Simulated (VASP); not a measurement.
# CsRh3: relaxation of cell and atoms with PBE

CsRh3:

```
Cs Rh
1.0
    -2.87762    2.87762    2.87762
     2.87762   -2.87762    2.87762
     2.87762    2.87762   -2.87762
Cs Rh
1 3
Direct
  0.00000 0.00000 0.00000
  0.00000 0.50000 0.50000
  0.50000 0.00000 0.50000
  0.50000 0.50000 0.00000
```

The cell was generated, and may not be a known phase.

```
Program                : VASP 6.6.1
Task                   : relaxation of cell and atoms
Functional             : PBE
Potentials or basis    : VASP PAW PBE potentials, release 64 (Cs_sv, Rh_pv)
Cutoff                 : 500 eV
k mesh                 : 4 × 4 × 4
Occupations            : gaussian, width 0.1 eV
Spin                   : no spin polarisation
Dipole correction      : no
Further INCAR settings : ALGO = Normal; EDIFF = 1e-07; IBRION = 2; EDIFFG = -0.04; NSW = 90; ISIF = 3
```

- Relaxed volume: 20.41 Å³/atom
- Relaxed cell: a = 4.733 Å, b = 4.733 Å, c = 4.733 Å, α = 109.47°, β = 109.47°, γ = 109.47°
- Space group after relaxing (to 0.1 Å): Im-3m (No. 229)
- Energy gained by relaxing: 102.9 meV/atom
- Ionic steps: 3
- Pressure after relaxing: 0.0 GPa
- Band gap on the k mesh: zero (bands 27 and 28 overlap by 0.71 eV)

Step by step:
```tsv
step	energy change (eV)	largest force (eV/Å)	pressure (GPa)	volume (Å³)
1	0.0000	0.0000	-8.27	95.31
2	-0.3943	0.0000	2.44	79.33
3	-0.4116	0.0000	0.03	81.63
```

Final structure:
```yaml
crystal:
  lattice:
    - [-2.73277, 2.73277, 2.73277]
    - [2.73277, -2.73277, 2.73277]
    - [2.73277, 2.73277, -2.73277]
  atoms:
    - { symbol: Cs, position: [0.00000, 0.00000, 0.00000] }
    - { symbol: Rh, position: [0.00000, 0.50000, 0.50000] }
    - { symbol: Rh, position: [0.50000, 0.00000, 0.50000] }
    - { symbol: Rh, position: [0.50000, 0.50000, 0.00000] }
```

Levels at points of the mesh, in eV from the Fermi level:
```
           k point  band 23  band 24  band 25  band 26  band 27  band 28  band 29  band 30  band 31  band 32
(0.00, 0.00, 0.00)    -0.61    -0.61    -0.61     0.19     0.19     0.19     1.83     4.51     4.51     4.51
(0.50, 0.00, 0.00)    -1.43    -0.91    -0.82    -0.61    -0.08     0.02     0.90     2.27     3.30     4.99
(0.50, 0.50, 0.50)    -0.91    -0.91    -0.69     0.13     0.13     0.13     3.05     3.05     3.05     3.25
```

Run time: 110 s on 1 thread of Intel Xeon 8481C (shared host), peak memory 0.21 GiB.

Caveat: the k points lie up to 0.41 Å⁻¹ apart in the final cell, too coarse for converged energies and pressures of a metal; spin-orbit coupling is left out, which moves the levels of the heavy elements.
